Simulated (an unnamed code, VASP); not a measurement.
## Hf2Ga6WO16 in VASP and in the unnamed code

```
W O Hf Ga
1.0
     6.37090   -0.21057   -0.02004
    -0.21110    6.58294    0.06573
    -0.03568    0.07270    7.03635
W O Hf Ga
1 16 2 6
Direct
  0.48106 0.42710 0.64369
  0.94569 0.17050 0.58535
  0.69110 0.94866 0.31782
  0.42372 0.68989 0.08842
  0.95892 0.22488 0.14521
  0.69327 0.43986 0.42952
  0.24775 0.47552 0.39833
  0.17785 0.96856 0.88060
  0.19257 0.93357 0.32780
  0.22812 0.44100 0.78267
  0.97367 0.61661 0.10726
  0.72203 0.94800 0.88887
  0.45196 0.21750 0.09907
  0.96136 0.74428 0.61116
  0.44465 0.14249 0.61534
  0.48894 0.73604 0.59908
  0.67524 0.44356 0.81382
  0.96013 0.90744 0.09612
  0.20170 0.43107 0.08934
  0.41810 0.76671 0.33902
  0.99229 0.46646 0.55778
  0.73796 0.93008 0.61399
  0.69274 0.23914 0.24763
  0.16377 0.98772 0.59647
  0.44994 0.96013 0.97039
```

Alike in both runs: task single point; functional PBE; k mesh 4 × 4 × 3; occupations gaussian, width 0.02 eV; no spin polarisation.

|  | VASP | unnamed code |
| --- | --- | --- |
| version | VASP 6.6.1 | unnamed code |
| potentials or method | VASP PAW PBE potentials, release 64 (W_sv, O, Hf_pv, Ga_d) | scalar-relativistic, plane waves, PAW |
| plane-wave cutoff (eV) | 520 | 420 |
| valence electrons in the cell | 208 | 240 |

VASP gave:

| Item | Value |
| --- | --- |
| gap on the k mesh at the Fermi level (eV) | 2.26 |
| least direct gap on the mesh (eV) | 2.26 |
| rms of the force components (eV/Å) | 0.114 |

What did the unnamed code give for the same quantities?

gap on the k mesh at the Fermi level (eV): 2.28; least direct gap on the mesh (eV): 2.28; rms of the force components (eV/Å): 0.030.

Atom by atom the forces differ by 0.114 eV/Å (rms over components). With one functional, cell and mesh, what is left measures potentials, basis and numerics. VASP's potentials hold 208 valence electrons a cell and the unnamed code's 240, so a difference there can come from the potentials and not from the codes.

Neither program's run includes spin-orbit coupling.

Cost of the runs:

|  | VASP | unnamed code |
| --- | --- | --- |
| wall time | not given | 96 s |
| run on | 2 cores (one MPI rank each) | 2 threads |
| processor | Intel Xeon Platinum 8488C (Sapphire Rapids) | Arm Neoverse V2 |
| launch command | `mpirun -np 2 vasp_std > vasp.out` | `dft run input.yaml --threads 2 --pin off --max-ram 5120MiB --backend cpu --events-out ev --progress --plain --runs-dir out` |

Each time is that of a single run on a shared host, so it is rough. A time includes anything else that the run computed. The unnamed code was a development build.
